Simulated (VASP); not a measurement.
A run of VASP 6.6.1 is set up as follows.

File POSCAR:

```
MgO
1.0
    0.0000000000      2.1021680256      2.1021680256
    1.9825546649      0.0000000000      2.1021680256
    1.9825546649      2.1021680256      0.0000000000
Mg O
1 1
Direct
    0.0000000000      0.0000000000      0.0000000000
    0.5000000000      0.5000000000      0.5000000000
```

File INCAR.step1:

```
SYSTEM = MgO
ALGO = Normal ; EDIFF = 1E-8
ENCUT = 500 ; GGA = PE
ISMEAR = 0 ; LASPH = .TRUE.
LCHARG = .FALSE. ; LREAL = .FALSE.
LWAVE = .TRUE. ; NELM = 80
PREC = Accurate ; SIGMA = 0.01
```

The input INCAR.step2:

```
SYSTEM = MgO
ALGO = Exact ; EDIFF = 1E-8
ENCUT = 500 ; GGA = PE
ISMEAR = 0 ; ISTART = 1
LASPH = .TRUE. ; LCHARG = .FALSE.
LOPTICS = .TRUE. ; LREAL = .FALSE.
LWAVE = .TRUE. ; NBANDS = 77
NELM = 1 ; PREC = Accurate
SIGMA = 0.01
```

Contents of INCAR.step3:

```
SYSTEM = MgO
ALGO = EVGW0 ; EDIFF = 1E-8
ENCUT = 500 ; ENCUTGW = 150.0
GGA = PE ; ISMEAR = 0
ISTART = 1 ; LASPH = .TRUE.
LCHARG = .FALSE. ; LREAL = .FALSE.
LWAVE = .FALSE. ; NBANDS = 77
NBANDSGW = 12 ; NELMGW = 1
NOMEGA = 96 ; OMEGAMAX = 20
PREC = Accurate ; PRECFOCK = Fast
SIGMA = 0.01
```

File KPOINTS:

```
k-points
0
G
  6 6 6
  0 0 0
```

Potentials or basis: VASP PAW PBE potentials, release 64 (Mg_GW, O_GW).

Command:

```bash
$ cat potpaw_PBE.64/Mg_GW/POTCAR potpaw_PBE.64/O_GW/POTCAR > POTCAR
$ cp INCAR.step1 INCAR
$ mpirun -np 1 vasp_std > vasp.out
$ cp INCAR.step2 INCAR
$ mpirun -np 1 vasp_std > vasp.out
$ cp INCAR.step3 INCAR
$ mpirun -np 1 vasp_std > vasp.out
```

(1) Predict the quasiparticle gap.

(2) Predict the least direct quasiparticle gap.

(3) What does it give for the band gap of the starting levels on the mesh?

## Answers

(1) 7.97 eV.

(2) 7.97 eV.

(3) 5.30 eV.

Caveat: the k points lie up to 0.44 Å⁻¹ apart; bands, screening cutoff and mesh are small and nothing is extrapolated, so the quasiparticle values aren't converged.

Time and hardware: the VASP run behind this (2 atoms in its input) needed 4.3 min of wall time on one MPI rank of Intel Xeon Platinum 8488C (Sapphire Rapids). The host was shared with other jobs.
